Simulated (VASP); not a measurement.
# SnSe (Pm-3m) in VASP: notebook

The runs below take SnSe through single point, relaxation of cell and atoms, with PBEsol.

Everything below comes from runs of VASP 6.6.1. Logs are shortened: lines on timing, memory, paths and dates and some standing lists are left out, and cuts for length are marked.

### 1 The cell of the first run

Symmetry: Pm-3m, No. 221, cubic system. The conventional cell has a = 3.190 Å, b = 3.190 Å, c = 3.190 Å, α = 90.00°, β = 90.00°, γ = 90.00°. Sn (site symmetry m-3m) has 8 Se at 2.76 Å and 6 Sn at 3.19 Å within 3.6 Å. Within 3.6 Å of Se (site symmetry m-3m) lie 8 Sn at 2.76 Å and 6 Se at 3.19 Å.

### 2 Single point, PBEsol

INCAR reads:

```
PREC     = Accurate       # precision mode
ENCUT    = 500            # plane-wave cutoff, eV
EDIFF    = 1E-6           # SCF threshold, eV
ISMEAR   = 0              # smearing method
SIGMA    = 0.1            # smearing width, eV
LREAL    = F              # projectors in reciprocal space
LASPH    = T              # aspherical terms in the spheres
NELM     = 120            # most SCF steps
ALGO     = Normal         # electronic algorithm
ISIF     = 2              # what is computed and relaxed
LWAVE    = F              # write WAVECAR
LCHARG   = F              # write CHGCAR
GGA      = PS             # functional
NBANDS   = 17             # bands
GGA_COMPAT= F
```

KPOINTS reads:

```
regular mesh
0
Gamma
  6 6 6
```

POSCAR reads:

```
SnSe
1.0
    3.1901482157      0.0000000000      0.0000000000
    0.0000000000      3.1901482157      0.0000000000
    0.0000000000      0.0000000000      3.1901482157
Sn Se
1 1
Direct
    0.5000000000      0.5000000000      0.5000000000
    0.0000000000      0.0000000000      0.0000000000
```

Potentials or basis: VASP PAW PBE potentials, release 64 (Sn_d, Se).

The run is started by

```
$ cat potpaw_PBE.64/Sn_d/POTCAR potpaw_PBE.64/Se/POTCAR > POTCAR
$ mpirun -np 1 vasp_std > vasp.out
```

OUTCAR:

```text
PREC = Accurate
   ENCUT = 500
   EDIFF = 1E-6
   ISMEAR = 0
   LREAL = F
   LASPH = T
   NELM = 120
   ISIF = 2
   GGA = PS

 ion  position               nearest neighbor table
   1  0.500  0.500  0.500-   2 2.76   2 2.76   2 2.76   2 2.76   2 2.76   2 2.76   2 2.76   2 2.76

   2  0.000  0.000  0.000-   1 2.76   1 2.76   1 2.76   1 2.76   1 2.76   1 2.76   1 2.76   1 2.76

  LATTYP: Found a simple cubic cell.
 ALAT       =     3.1901482157

  Lattice vectors:

 A1 = (   3.1901482157,   0.0000000000,   0.0000000000)
 A2 = (   0.0000000000,   3.1901482157,   0.0000000000)
 A3 = (   0.0000000000,   0.0000000000,   3.1901482157)

Analysis of symmetry for initial positions (statically):
=====================================================================
 Subroutine PRICEL returns:
 Original cell was already a primitive cell.

 Routine SETGRP: Setting up the symmetry group for a
 simple cubic supercell.

 Subroutine GETGRP returns: Found 48 space group operations
 (whereof 48 operations were pure point group operations)
 out of a pool of 48 trial point group operations.

The static configuration has the point symmetry O_h .

Analysis of symmetry for dynamics (positions and initial velocities):
=====================================================================
 Subroutine PRICEL returns:
 Original cell was already a primitive cell.

 Routine SETGRP: Setting up the symmetry group for a
 simple cubic supercell.

 Subroutine GETGRP returns: Found 48 space group operations
 (whereof 48 operations were pure point group operations)
 out of a pool of 48 trial point group operations.

The dynamic configuration has the point symmetry O_h .

 Subroutine INISYM returns: Found 48 space group operations
 (whereof 48 operations are pure point group operations),
 and found     1 'primitive' translations

----------------------------------------------------------------------------------------

                                     Primitive cell

  volume of cell :      32.4663

  direct lattice vectors                    reciprocal lattice vectors
     3.190148216  0.000000000  0.000000000     0.313465059  0.000000000  0.000000000
     0.000000000  3.190148216  0.000000000     0.000000000  0.313465059  0.000000000
     0.000000000  0.000000000  3.190148216     0.000000000  0.000000000  0.313465059

  length of vectors
     3.190148216  3.190148216  3.190148216     0.313465059  0.313465059  0.313465059

  position of ions in fractional coordinates (direct lattice)
     0.500000000  0.500000000  0.500000000
     0.000000000  0.000000000  0.000000000

  ion indices of the primitive-cell ions
   primitive index   ion index
                 1           1
                 2           2

----------------------------------------------------------------------------------------

 KPOINTS: regular mesh

Automatic generation of k-mesh.
 Grid dimensions read from file:
 generate k-points for:    6    6    6

 Generating k-lattice:

  Cartesian coordinates                     Fractional coordinates (reciprocal lattice)
     0.052244177  0.000000000  0.000000000     0.166666667  0.000000000  0.000000000
     0.000000000  0.052244177  0.000000000     0.000000000  0.166666667  0.000000000
     0.000000000  0.000000000  0.052244177     0.000000000  0.000000000  0.166666667

  Length of vectors
     0.052244177  0.052244177  0.052244177

  Shift w.r.t. Gamma in fractional coordinates (k-lattice)
     0.000000000  0.000000000  0.000000000

 Subroutine IBZKPT returns following result:
 ===========================================

 Found     20 irreducible k-points:

 Following reciprocal coordinates:
            Coordinates               Weight
  0.000000  0.000000  0.000000      1.000000
  0.166667  0.000000  0.000000      6.000000
  0.333333  0.000000  0.000000      6.000000
  0.500000  0.000000  0.000000      3.000000
  0.166667  0.166667  0.000000     12.000000
  0.333333  0.166667  0.000000     24.000000
[... 12 lines left out ...]
  0.500000  0.500000  0.333333      6.000000
  0.500000  0.500000  0.500000      1.000000
   k-points           NKPTS =     20   k-points in BZ     NKDIM =     20   number of bands    NBANDS=     17
   number of dos      NEDOS =    301   number of ions     NIONS =      2
   total plane-waves  NPLWV =  13824
   dimension x,y,z NGX =    24 NGY =   24 NGZ =   24
   dimension x,y,z NGXF=    48 NGYF=   48 NGZF=   48
   ions per type =               1   1
   NGX,Y,Z   is equivalent  to a cutoff of  12.51, 12.51, 12.51 a.u.
   NGXF,Y,Z  is equivalent  to a cutoff of  25.01, 25.01, 25.01 a.u.
 SYSTEM =  unknown system
   PREC   = accura    normal or accurate (medium, high low for compatibility)
   ISTART =      0    job   : 0-new  1-cont  2-samecut
   ICHARG =      2    charge: 1-file 2-atom 10-const
   ISPIN  =      1    spin polarized calculation?
   LNONCOLLINEAR =      F non collinear calculations
   LSORBIT =      F    spin-orbit coupling
   LASPH  =      T    aspherical Exc in radial PAW
   ENCUT  =  500.0 eV  36.75 Ry    6.06 a.u.   5.82  5.82  5.82*2*pi/ulx,y,z
   NELM   =    120;   NELMIN=  2; NELMDL= -5     # of ELM steps
   EDIFF  = 0.1E-05   stopping-criterion for ELM
   LREAL  =      F    real-space projection
   EDIFFG = 0.1E-04   stopping-criterion for IOM
   NSW    =      0    number of steps for IOM
   IBRION =     -1    ionic relax: 0-MD 1-quasi-New 2-CG
   NFREE  =      0    steps in history (QN), initial steepest desc. (CG)
   ISIF   =      2    stress and relaxation
   ISYM   =      2    0-nonsym 1-usesym 2-fastsym
   POTIM  = 0.5000    time-step for ionic-motion
   TEBEG  =    0.0;   TEEND  =   0.0 temperature during run
   PSTRESS=    0.0 pullay stress
   NELECT =      20.0000    total number of electrons
   NUPDOWN=      -1.0000    fix difference up-down
   EMIN   =  10.00;   EMAX   =-10.00  energy-range for DOS
   EFERMI =   0.00;   METHOD = LEGACY
   ISMEAR =     0;   SIGMA  =   0.10  broadening in eV -4-tet -1-fermi 0-gaus
   EFERMI_NEDOS =   21; number of points for ismear=-14 and -15
   IALGO  =     38    algorithm
   IMIX   =      4    mixing-type and parameters
     AMIX     =   0.40;   BMIX     =  1.00
     AMIX_MAG =   1.60;   BMIX_MAG =  1.00
  volume/ion in A,a.u.               =      16.23       109.55
  Fermi-wavevector in a.u.,A,eV,Ry     =   1.392966  2.632325 26.400137  1.940355
  Thomas-Fermi vector in A             =   2.516658
   LORBIT       =      0    0 simple, 1 ext, 2 COOP (PROOUT), +10 PAW based schemes
   GGA     = PS    functional components
   LHFCALC =     F    Hartree Fock is set to
   AEXX    =    0.0000 exact exchange contribution
   IVDW    =     0    specifies the selected vdW correction
   LEPSILON=     F    determine dielectric tensor
   LRPA    =     F    only Hartree local field effects (RPA)
 non-spin polarized calculation
 Gauss-broadening in eV      SIGMA  =   0.10
  energy-cutoff  :      500.00
  volume of cell :       32.47
 maximum number of plane-waves:       840
 NGX is ok and might be reduce to    24

 number of electron      20.0000012 magnetization

 Free energy of the ion-electron system (eV)
  ---------------------------------------------------
  ext. energy  EPLUGINS =         0.00000000
  ---------------------------------------------------
  free energy    TOTEN  =        -6.92820176 eV

  energy without entropy =       -6.92206895  energy(sigma->0) =       -6.92513536

 E-fermi :  12.5158     XC(G=0): -12.4386

 val. band max:       12.2208576127   @ k =   0.3333   0.3333   0.3333
 cond. band min:      12.5306385032   @ k =   0.3333   0.1667   0.1667
 fundamental gap:      0.3097808905
 Fermi energy:        12.5157594449

 k-point     1 :       0.0000    0.0000    0.0000
  band No.  band energies     occupation
      1      -9.7612      2.00000
      2      -9.7612      2.00000
      3      -9.4719      2.00000
      4      -9.4719      2.00000
      5      -9.4719      2.00000
      6      -5.4707      2.00000
[... 9 lines left out ...]
     16      26.6811      0.00000
     17      26.6811      0.00000

 k-point     2 :       0.1667    0.0000    0.0000
  band No.  band energies     occupation
      1      -9.7563      2.00000
      2      -9.7020      2.00000
      3      -9.4983      2.00000
      4      -9.4983      2.00000
      5      -9.4698      2.00000
      6      -5.1041      2.00000
[... 9 lines left out ...]
     16      24.3374      0.00000
     17      26.0598      0.00000

 k-point     3 :       0.3333    0.0000    0.0000
  band No.  band energies     occupation
      1      -9.7464      2.00000
      2      -9.5846      2.00000
      3      -9.5503      2.00000
      4      -9.5503      2.00000
      5      -9.4653      2.00000
      6      -4.0993      2.00000
[... 9 lines left out ...]
     16      23.4716      0.00000
     17      26.7997      0.00000

 k-point     4 :       0.5000    0.0000    0.0000
  band No.  band energies     occupation
      1      -9.7414      2.00000
      2      -9.5760      2.00000
      3      -9.5760      2.00000
      4      -9.5264      2.00000
      5      -9.4631      2.00000
      6      -3.2564      2.00000
[... 9 lines left out ...]
     16      26.8406      0.00000
     17      29.2968      0.00000

 k-point     5 :       0.1667    0.1667    0.0000
  band No.  band energies     occupation
      1      -9.7252      2.00000
      2      -9.6672      2.00000
      3      -9.5343      2.00000
      4      -9.4983      2.00000
      5      -9.4918      2.00000
      6      -4.7292      2.00000
[... 9 lines left out ...]
     16      23.7167      0.00000
     17      24.1386      0.00000

 k-point     6 :       0.3333    0.1667    0.0000
  band No.  band energies     occupation
      1      -9.7064      2.00000
      2      -9.6035      2.00000
      3      -9.5550      2.00000
      4      -9.5453      2.00000
      5      -9.4885      2.00000
      6      -3.7117      2.00000
[... 9 lines left out ...]
     16      23.7143      0.00000
     17      23.9620      0.00000

 k-point     7 :       0.5000    0.1667    0.0000
  band No.  band energies     occupation
      1      -9.7002      2.00000
      2      -9.6371      2.00000
      3      -9.5699      2.00000
      4      -9.4957      2.00000
      5      -9.4854      2.00000
      6      -2.8676      2.00000
[... 9 lines left out ...]
     16      24.4311      0.00000
     17      26.3464      0.00000

 k-point     8 :       0.3333    0.3333    0.0000
  band No.  band energies     occupation
      1      -9.7045      2.00000
      2      -9.6574      2.00000
      3      -9.5379      2.00000
      4      -9.5316      2.00000
      5      -9.4634      2.00000
      6      -2.6908      2.00000
[... 9 lines left out ...]
     16      24.2914      0.00000
     17      24.9790      0.00000
[... 123 lines left out ...]
      1      -9.7328      2.00000
      2      -9.6005      2.00000
      3      -9.5778      2.00000
      4      -9.5648      2.00000
      5      -9.4031      2.00000
      6      -1.6256      2.00000
[... 9 lines left out ...]
     16      24.4955      0.00000
     17      27.6108      0.00000

 k-point    16 :       0.5000    0.5000    0.1667
  band No.  band energies     occupation
      1      -9.7807      2.00000
      2      -9.5913      2.00000
      3      -9.5913      2.00000
      4      -9.5572      2.00000
      5      -9.3508      2.00000
      6      -1.0029      2.00000
[... 9 lines left out ...]
     16      24.7006      0.00000
     17      28.0802      0.00000

 k-point    17 :       0.3333    0.3333    0.3333
  band No.  band energies     occupation
      1      -9.6784      2.00000
      2      -9.6392      2.00000
      3      -9.6392      2.00000
      4      -9.4540      2.00000
      5      -9.4540      2.00000
      6      -1.5633      2.00000
[... 9 lines left out ...]
     16      25.3756      0.00000
     17      30.6583      0.00000

 k-point    18 :       0.5000    0.3333    0.3333
  band No.  band energies     occupation
      1      -9.7055      2.00000
      2      -9.6736      2.00000
      3      -9.6352      2.00000
      4      -9.4515      2.00000
      5      -9.3858      2.00000
      6      -1.0008      2.00000
[... 9 lines left out ...]
     16      28.2904      0.00000
     17      29.6257      0.00000

 k-point    19 :       0.5000    0.5000    0.3333
  band No.  band energies     occupation
      1      -9.7317      2.00000
      2      -9.6691      2.00000
      3      -9.6691      2.00000
      4      -9.4174      2.00000
      5      -9.3481      2.00000
      6      -0.6009      2.00000
[... 9 lines left out ...]
     16      29.3582      0.00000
     17      32.1218      0.00000

 k-point    20 :       0.5000    0.5000    0.5000
  band No.  band energies     occupation
      1      -9.7072      2.00000
      2      -9.7072      2.00000
      3      -9.7072      2.00000
      4      -9.3467      2.00000
      5      -9.3467      2.00000
      6      -0.3546      2.00000
[... 9 lines left out ...]
     16      31.6969      0.00000
     17      33.4075      0.00000

------------------------ aborting loop because EDIFF is reached ----------------------------------------

  FORCE on cell =-STRESS in cart. coord.  units (eV):
  Direction    XX          YY          ZZ          XY          YZ          ZX
  --------------------------------------------------------------------------------------
  -------------------------------------------------------------------------------------
  Total       10.2247218     10.2247218     10.2247218      0.0000000     -0.0000000      0.0000000
  in kB      504.5793821    504.5793821    504.5793821      0.0000000     -0.0000000      0.0000000
  external PRESSURE =     504.5793821 kB  Pullay stress =       0.0000000 kB

 VOLUME and BASIS-vectors are now :
 -----------------------------------------------------------------------------
  energy-cutoff  :      500.00
  volume of cell :       32.47
      direct lattice vectors                 reciprocal lattice vectors
     3.190148216  0.000000000  0.000000000     0.313465059  0.000000000  0.000000000
     0.000000000  3.190148216  0.000000000     0.000000000  0.313465059  0.000000000
     0.000000000  0.000000000  3.190148216     0.000000000  0.000000000  0.313465059

 POSITION                                       TOTAL-FORCE (eV/Angst)
 -----------------------------------------------------------------------------------
      1.59507      1.59507      1.59507         0.000000      0.000000      0.000000
      0.00000      0.00000      0.00000         0.000000      0.000000      0.000000
 -----------------------------------------------------------------------------------
    total drift:                                0.000000      0.000000     -0.000000

  FREE ENERGIE OF THE ION-ELECTRON SYSTEM (eV)
  ---------------------------------------------------
  free  energy   TOTEN  =        -6.9282017642 eV

  energy  without entropy=       -6.9220689510  energy(sigma->0) =       -6.92513536
```

It took 6.5 s on 1 thread of Intel Xeon Platinum 8259CL at 2.50GHz (Skylake/Cascade Lake), shared host; peak memory 0.14 GiB.

Results:

```
Free energy            : -6.9282 eV
Pressure               : 50.5 GPa
Band gap on the k mesh : zero (bands 10 and 11 overlap by 4.59 eV)
```

Caveat: the cell stands under pressure; the PAW data sets were made with another functional, which shifts forces and pressure a little; spin-orbit coupling is left out, which moves the levels of the heavy elements.

### 3 Relaxation of cell and atoms, PBEsol, target pressure 50.1 GPa, at which the enthalpy is minimised

This run uses another cell than the first one, of 16.11 Å³/atom.

INCAR reads:

```
SYSTEM = SnSe
PREC = Accurate
ENCUT = 500
EDIFF = 1E-7
ISMEAR = 0
SIGMA = 0.1
LREAL = .FALSE.
LASPH = .TRUE.
NELM = 120
ALGO = Normal
ISIF = 3
LWAVE = .FALSE.
LCHARG = .FALSE.
GGA = PS
IBRION = 2
NSW = 80
EDIFFG = -0.05
PSTRESS = 501.0
GGA_COMPAT = .FALSE.
NELMIN = 4
```

KPOINTS reads:

```
Automatic mesh
0
G
  6 6 6
  0 0 0
```

POSCAR reads:

```
SnSe
1.0
    3.1821000000      0.0000000000      0.0000000000
    0.0000000000      3.1821000000      0.0000000000
    0.0000000000      0.0000000000      3.1821000000
Sn Se
1 1
Direct
    0.5000000000      0.5000000000      0.5000000000
    0.0000000000      0.0000000000      0.0000000000
```

Potentials or basis: VASP PAW PBE potentials, release 64 (Sn_d, Se).

The run is started by

```
$ cat potpaw_PBE.64/Sn_d/POTCAR potpaw_PBE.64/Se/POTCAR > POTCAR
$ mpirun -np 1 vasp_std > vasp.out
```

It took 17 s on 1 thread of Intel Xeon Platinum 8259CL at 2.50GHz (Skylake/Cascade Lake), shared host; peak memory 0.14 GiB.

It converged, with:

- Free energy: -6.9414 eV
- Relaxed volume: 16.25 Å³/atom
- Relaxed cell: a = 3.192 Å, b = 3.192 Å, c = 3.192 Å, α = 90.00°, β = 90.00°, γ = 90.00°
- Space group after relaxing (to 0.1 Å): Pm-3m (No. 221)
- Energy change on relaxing (the run minimises the enthalpy): -46.0 meV/atom
- Ionic steps: 3
- Pressure after relaxing: 50.1 GPa
- Band gap on the k mesh: zero (bands 10 and 11 overlap by 4.57 eV)

Step by step:
```tsv
step	energy change (eV)	largest force (eV/Å)	pressure (GPa)	volume (Å³)
1	0.0000	0.0000	52.52	32.22
2	-0.3422	0.0000	43.37	33.37
3	-0.0920	0.0000	50.09	32.51
```

Final structure:
```
Sn Se
1.0
     3.19154    0.00000    0.00000
     0.00000    3.19154    0.00000
     0.00000    0.00000    3.19154
Sn Se
1 1
Direct
  0.50000 0.50000 0.50000
  0.00000 0.00000 0.00000
```

Levels at points of the mesh, in eV from the Fermi level:
```csv
k point,band 8,band 9,band 10,band 11,band 12,band 13
"(0.00, 0.00, 0.00)",-3.65,-3.65,-3.65,2.91,2.91,9.40
"(0.50, 0.00, 0.00)",-1.33,-1.33,0.29,2.09,3.11,3.11
"(0.50, 0.50, 0.00)",-8.68,-7.35,-0.73,5.21,5.21,6.64
"(0.50, 0.50, 0.50)",-5.45,-5.45,-3.73,-3.27,-3.27,-3.27
```

Caveat: the cell is relaxed towards a set pressure, so the run minimises the enthalpy, not the energy; the PAW data sets were made with another functional, which shifts forces and pressure a little; spin-orbit coupling is left out, which moves the levels of the heavy elements.

The gap in the log of VASP goes by the Fermi energy; the results here count the filled bands.